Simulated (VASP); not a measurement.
# BaIrF5 (P1) in VASP: single point with PBE

Aim: the single point of BaIrF5 with PBE.

Program: VASP 6.6.1. These are calculated values, not measurements. Logs are shortened: lines on timing, memory, paths and dates and some standing lists are left out, and cuts for length are marked.

**1. The cell of the first run**

The typed cell holds 7 atoms: a = 4.966 Å, b = 4.966 Å, c = 4.966 Å, α = 97.68°, β = 97.68°, γ = 97.68°.

**2. Single point, PBE**

Contents of INCAR:

```
SYSTEM = BaIrF5
PREC     = Accurate       ! precision mode
ENCUT    = 520            ! plane-wave cutoff, eV
EDIFF    = 1E-6           ! SCF threshold, eV
ISMEAR   = -1             ! smearing method
SIGMA    = 0.1            ! smearing width, eV
LREAL    = .False.        ! projectors in reciprocal space
LASPH    = .True.         ! aspherical terms in the spheres
NELM     = 120            ! most SCF steps
ALGO     = Normal         ! electronic algorithm
ISIF     = 2              ! what is computed and relaxed
LWAVE    = .False.        ! write WAVECAR
LCHARG   = .False.        ! write CHGCAR
GGA      = PE             ! functional
NBANDS   = 36             ! bands
GGA_COMPAT= .False.
```

Contents of KPOINTS:

```
regular mesh
0
Gamma
  3 3 3
  0 0 0
```

Contents of POSCAR:

```
BaIrF5
1.0
    3.7388330000      2.1586210000      2.4541690000
   -3.7388330000      2.1586210000      2.4541690000
    0.0000000000     -4.3172320000      2.4541690000
Ir F Ba
1 5 1
Direct
    0.0066284044      0.0200071780     -0.0088132564
    0.3055923607      0.3206251263      0.9621670130
    0.9302298982      0.3266605491      0.2661481047
    0.3148264954      0.9437286154      0.2644663274
    0.0289620793      0.6920331499      0.7277481133
    0.6771192545      0.0423064667      0.7296896413
    0.4723572685      0.4857301578      0.5014962454
```

Potentials or basis: VASP PAW PBE potentials, release 64 (Ir, F, Ba_sv).

Command:

```bash
$ cat potpaw_PBE.64/Ir/POTCAR potpaw_PBE.64/F/POTCAR potpaw_PBE.64/Ba_sv/POTCAR > POTCAR
$ mpirun -np 1 vasp_std > vasp.out
```

OUTCAR:

```text
SYSTEM = BaIrF5
   PREC = Accurate
   ENCUT = 520
   EDIFF = 1E-6
   ISMEAR = -1
   LREAL = .False.
   LASPH = .True.
   NELM = 120
   ISIF = 2
   GGA = PE

 ion  position               nearest neighbor table
   1  0.007  0.020  0.991-   5 1.97   6 1.97   2 1.99   3 2.02   4 2.02   7 3.54   7 3.83
   2  0.306  0.321  0.962-   1 1.99   7 2.68   7 2.72
   3  0.930  0.327  0.266-   1 2.02   7 2.75   7 2.85
   4  0.315  0.944  0.264-   1 2.02   7 2.75   7 2.85
   5  0.029  0.692  0.728-   1 1.97   7 2.84   7 2.85
   6  0.677  0.042  0.730-   1 1.97   7 2.84   7 2.85
   7  0.472  0.486  0.501-   2 2.68   2 2.72   3 2.75   4 2.75   5 2.84   6 2.84   3 2.85   4 2.85
                             5 2.85   6 2.85   1 3.54   1 3.83

  LATTYP: Found a trigonal (rhomboedric) cell.
 ALAT       =     4.9660308400
 COS(alpha) =    -0.1336612590

  Lattice vectors:

 A1 = (   3.7388330000,   2.1586210000,   2.4541690000)
 A2 = (  -3.7388330000,   2.1586210000,   2.4541690000)
 A3 = (   0.0000000000,  -4.3172320000,   2.4541690000)

Analysis of symmetry for initial positions (statically):
=====================================================================
 Subroutine PRICEL returns:
 Original cell was already a primitive cell.

 Routine SETGRP: Setting up the symmetry group for a
 trigonal (rhombohedral) supercell.

 Subroutine GETGRP returns: Found  1 space group operations
 (whereof  1 operations were pure point group operations)
 out of a pool of 12 trial point group operations.

The static configuration has the point symmetry C_1 .

Analysis of symmetry for dynamics (positions and initial velocities):
=====================================================================
 Subroutine PRICEL returns:
 Original cell was already a primitive cell.

 Routine SETGRP: Setting up the symmetry group for a
 trigonal (rhombohedral) supercell.

 Subroutine GETGRP returns: Found  1 space group operations
 (whereof  1 operations were pure point group operations)
 out of a pool of 12 trial point group operations.

The dynamic configuration has the point symmetry C_1 .

 Subroutine INISYM returns: Found  1 space group operations
 (whereof  1 operations are pure point group operations),
 and found     1 'primitive' translations

----------------------------------------------------------------------------------------

                                     Primitive cell

  volume of cell :     118.8413

[... 90 lines left out ...]
   NSW    =      0    number of steps for IOM
   IBRION =     -1    ionic relax: 0-MD 1-quasi-New 2-CG
   NFREE  =      0    steps in history (QN), initial steepest desc. (CG)
   ISIF   =      2    stress and relaxation
   ISYM   =      2    0-nonsym 1-usesym 2-fastsym
   POTIM  = 0.5000    time-step for ionic-motion
   TEBEG  =    0.0;   TEEND  =   0.0 temperature during run
   PSTRESS=    0.0 pullay stress
   NELECT =      54.0000    total number of electrons
   NUPDOWN=      -1.0000    fix difference up-down
   EMIN   =  10.00;   EMAX   =-10.00  energy-range for DOS
   EFERMI =   0.00;   METHOD = LEGACY
   ISMEAR =    -1;   SIGMA  =   0.10  broadening in eV -4-tet -1-fermi 0-gaus
   EFERMI_NEDOS =   21; number of points for ismear=-14 and -15
   IALGO  =     38    algorithm
   IMIX   =      4    mixing-type and parameters
     AMIX     =   0.40;   BMIX     =  1.00
     AMIX_MAG =   1.60;   BMIX_MAG =  1.00
  volume/ion in A,a.u.               =      16.98       114.57
  Fermi-wavevector in a.u.,A,eV,Ry     =   1.258588  2.378386 21.552223  1.584044
  Thomas-Fermi vector in A             =   2.392190
   LORBIT       =      0    0 simple, 1 ext, 2 COOP (PROOUT), +10 PAW based schemes
   GGA     = PE    functional components
   LHFCALC =     F    Hartree Fock is set to
   AEXX    =    0.0000 exact exchange contribution
   IVDW    =     0    specifies the selected vdW correction
   LEPSILON=     F    determine dielectric tensor
   LRPA    =     F    only Hartree local field effects (RPA)
 non-spin polarized calculation
  energy-cutoff  :      520.00
  volume of cell :      118.84
 maximum number of plane-waves:      3204
 NGX is ok and might be reduce to    40
   NGX = 19   NGY = 19   NGZ = 19

 number of electron      54.0000020 magnetization

 Free energy of the ion-electron system (eV)
  ---------------------------------------------------
  ext. energy  EPLUGINS =         0.00000000
  ---------------------------------------------------
  free energy    TOTEN  =       -35.54612175 eV

  energy without entropy =      -35.43461087  energy(sigma->0) =      -35.49036631

 E-fermi :   1.3024     XC(G=0):  -9.0486

 val. band max:        1.0767344618   @ k =   0.3333  -0.0000  -0.0000
 cond. band min:       1.4144738721   @ k =  -0.3333   0.3333   0.0000
 fundamental gap:      0.3377394103
 Fermi energy:         1.3023651212

 k-point     1 :       0.0000    0.0000    0.0000
  band No.  band energies     occupation
      1     -25.3546      2.00000
      2     -22.4271      2.00000
      3     -22.1671      2.00000
      4     -22.0421      2.00000
      5     -21.6449      2.00000
      6     -21.6004      2.00000
[... 535 lines left out ...]
     35       8.5170      0.00000
     36       9.1353      0.00000

------------------------ aborting loop because EDIFF is reached ----------------------------------------

  FORCE on cell =-STRESS in cart. coord.  units (eV):
  Direction    XX          YY          ZZ          XY          YZ          ZX
  --------------------------------------------------------------------------------------
  -------------------------------------------------------------------------------------
  Total       -0.1157804      0.7923551      2.8656174      0.0103579     -1.0924521     -0.0081261
  in kB       -1.5609106     10.6822543     38.6332535      0.1396412    -14.7280581     -0.1095537
  external PRESSURE =      15.9181991 kB  Pullay stress =       0.0000000 kB

 VOLUME and BASIS-vectors are now :
 -----------------------------------------------------------------------------
  energy-cutoff  :      520.00
  volume of cell :      118.84
      direct lattice vectors                 reciprocal lattice vectors
     3.738833000  2.158621000  2.454169000     0.133731568  0.077209906  0.135823196
    -3.738833000  2.158621000  2.454169000    -0.133731568  0.077209906  0.135823196
     0.000000000 -4.317232000  2.454169000     0.000000000 -0.154419812  0.135823510

 POSITION                                       TOTAL-FORCE (eV/Angst)
 -----------------------------------------------------------------------------------
     -0.05002     -4.22169      2.49791        -0.005284     -0.138249     -0.045333
     -0.05621     -2.80213      3.89816         0.001104      0.136468      0.081424
      2.25665      1.56413      3.73779        -0.081425     -0.036297      0.027535
     -2.35136      1.57498      3.73775         0.083483     -0.037844      0.027833
     -2.47911     -1.58550      3.55546         0.097715      0.035135     -0.084951
      2.37346     -1.59727      3.55637        -0.095133      0.036796     -0.084795
     -0.05000     -0.09693      3.58206        -0.000460      0.003991      0.078286
 -----------------------------------------------------------------------------------
    total drift:                                0.001662     -0.000836      0.002714

  FREE ENERGIE OF THE ION-ELECTRON SYSTEM (eV)
  ---------------------------------------------------
  free  energy   TOTEN  =       -35.5461217524 eV

  energy  without entropy=      -35.4346108730  energy(sigma->0) =      -35.49036631
```

It took 66 s on 1 thread of Intel Xeon (Emerald Rapids), shared host; peak memory 0.27 GiB.

Results:

```yaml
Free_energy: -35.5461 eV
Pressure: 1.6 GPa
Largest_force: 0.159 eV/Å
Band_gap_on_the_k_mesh: 0.34 eV
```

Forces in eV/Å, atoms in the order of the input:
```
Ir  -0.005 -0.138 -0.045
F    0.001  0.136  0.081
F   -0.081 -0.036  0.028
F    0.083 -0.038  0.028
F    0.098  0.035 -0.085
F   -0.095  0.037 -0.085
Ba   0.000  0.004  0.078
```

Caveat: the k points lie up to 0.43 Å⁻¹ apart; spin-orbit coupling is left out, which moves the levels of the heavy elements. A k mesh can miss the band edges.
